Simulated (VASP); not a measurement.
A run of VASP 6.6.1 is set up as follows.

The input POSCAR:

```
Ge
1.0
    0.0000000000      2.8289100000      2.8289100000
    2.8289100000      0.0000000000      2.8289100000
    2.8289100000      2.8289100000      0.0000000000
Ge
2
Direct
    0.7500000000      0.7500000000      0.7500000000
    0.5000000000      0.5000000000      0.5000000000
```

The input INCAR.step1:

```
PREC = Accurate
ENCUT = 520
EDIFF = 1E-5
ISMEAR = -1
SIGMA = 0.05
LREAL = F
LASPH = T
NELM = 150
ALGO = Normal
ISIF = 2
LWAVE = T
LCHARG = F
MAGMOM = 0 0 0 0 0 0
LORBIT = 11
LSORBIT = T
GGA_COMPAT = F
LORBMOM = T
NBANDS = 40
GGA = PE
KPAR = 2
```

File INCAR.step2:

```
PREC = Accurate
ENCUT = 520
EDIFF = 1E-7
ISMEAR = -1
SIGMA = 0.05
LREAL = F
LASPH = T
NELM = 150
ALGO = Normal
ISIF = 2
LWAVE = F
LCHARG = F
MAGMOM = 0 0 0 0 0 0
LORBIT = 11
LSORBIT = T
GGA_COMPAT = F
LORBMOM = T
GGA = PE
LHFCALC = T
AEXX = 0.25
PRECFOCK = Normal
NBANDS = 40
ISTART = 1
KPAR = 2
```

File KPOINTS:

```
regular mesh
0
Gamma
  4 4 4
```

Potentials or basis: VASP PAW PBE potentials, release 64 (Ge_d).

Command:

```sh
$ cat potpaw_PBE.64/Ge_d/POTCAR > POTCAR
$ cp INCAR.step1 INCAR
$ mpirun -np 2 vasp_ncl > vasp.out
$ cp INCAR.step2 INCAR
$ mpirun -np 2 vasp_ncl > vasp.out
```

What does it give for the net moment?

0.00 μB per cell.

Estimate the pressure.

0.8 GPa.

Moments on the atoms (μB; x, y, z):
```
Ge  0.00 0.00 0.00
Ge  0.00 0.00 0.00
```

Caveat: the k points lie up to 0.48 Å⁻¹ apart; the PAW data sets were made with another functional, which shifts forces and pressure a little.

Time and hardware: the PBE0 single point with spin-orbit coupling behind this (2 atoms in its input) took 74 min on 2 MPI ranks of Intel Xeon Platinum 8259CL (Skylake/Cascade Lake). The host was shared, so the time is rough.
